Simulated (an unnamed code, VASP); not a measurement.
# Ag: VASP beside the unnamed code

```
Ag
1.0
     2.98175    0.00000    0.00000
    -1.49087    2.58227    0.00000
     0.00000    0.00000    4.69071
Ag
2
Cartesian
  0.0000 1.7215 1.1727
  1.4909 0.8608 3.5180
```

Change from the starting cell: strain +0.0400 x Voigt [1, 1, 0, 0, 0, 0], atoms carried along.

Alike in both runs: task single point; functional PBEsol; k mesh 24 × 24 × 14; occupations gaussian, width 0.15 eV; no spin polarisation.

|  | VASP | unnamed code |
| --- | --- | --- |
| version | VASP 6.6.1 | unnamed code |
| potentials or method | VASP PAW PBE potentials, release 64 (Ag) | scalar-relativistic, plane waves, PAW |
| plane-wave cutoff (eV) | 520 | 420 |
| valence electrons in the cell | 22 | 38 |

```tsv
	VASP	unnamed code	unnamed code less VASP
gap on the k mesh at the Fermi level (eV)	none	none	-
pressure (GPa)	-7.4	-7.3	+0.17
traceless stress, the component that is largest in VASP (GPa)	2.16	2.19	+0.024
```

VASP's potentials were made for PBE, not for PBEsol. A gap of «none» marks a metal or a gap that the smearing closes. The functional is the same, so the differences come from potentials, cutoffs and numerics. VASP's potentials hold 22 valence electrons a cell and the unnamed code's 38, so a difference there can come from the potentials and not from the codes.

Time and hardware:

- unnamed code: 39 s of wall time on 1 thread of an Intel Xeon at 2.5 GHz (Skylake/Cascade Lake), started by `dft run input.yaml --threads 1 --pin off --max-ram 2560MiB --backend cpu --events-out ev --progress --plain --runs-dir out`.

Each run was timed once on a shared host, so it is rough. A run may also have computed things that aren't shown. The unnamed code was a development build. These times show the scale of the cost.
